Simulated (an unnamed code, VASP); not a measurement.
MgCd3O4: VASP beside the unnamed code

```
Mg Cd O
1.0
     3.30768    0.00000    0.00000
     0.00000    3.30768    0.00000
     0.00000    0.00000    9.33048
Mg Cd O
1 3 4
Direct
  0.00000 0.00000 0.00000
  0.50000 0.50000 0.24330
  0.00000 0.00000 0.50000
  0.50000 0.50000 0.75670
  0.00000 0.00000 0.23225
  0.50000 0.50000 0.50000
  0.00000 0.00000 0.76775
  0.50000 0.50000 0.00000
```

Alike in both runs: task single point; functional PBE; k mesh 6 × 6 × 4; occupations gaussian, width 0.2 eV; no spin polarisation.

```csv
,VASP,unnamed code
version,VASP 6.6.1,unnamed code
potentials or method,"VASP PAW PBE potentials, release 64 (Mg_sv, Cd_sv_GW, O)","scalar-relativistic, plane waves, PAW"
plane-wave cutoff (eV),840,420
valence electrons in the cell,94,94
```

The unnamed code gave:

```
gap on the k mesh at the Fermi level (eV)                     : none
pressure (GPa)                                                : 0.0
traceless stress, the component that is largest in VASP (GPa) : 0.03
```

Estimate VASP's values.

gap on the k mesh at the Fermi level (eV): none; pressure (GPa): -0.2; traceless stress, the component that is largest in VASP (GPa): 0.06.

A gap of «none» marks a metal or a gap that the smearing closes.

Cost of the runs:

|  | VASP | unnamed code |
| --- | --- | --- |
| wall time | not given | 2.2 s |
| run on | 1 core | 4 threads |
| processor | AMD EPYC 7R43 (Zen 3) | Arm Neoverse V1 |
| launch command | `mpirun -np 1 vasp_std > vasp.out` | `dft run input.yaml --threads 4 --pin off --max-ram 8192MiB --backend cpu --events-out ev --progress --plain --runs-dir out` |

Each time is that of a single run on a host shared with other jobs, which can slow it. A run may also have computed things that aren't shown. The unnamed code was a development build. These times show the scale of the cost.
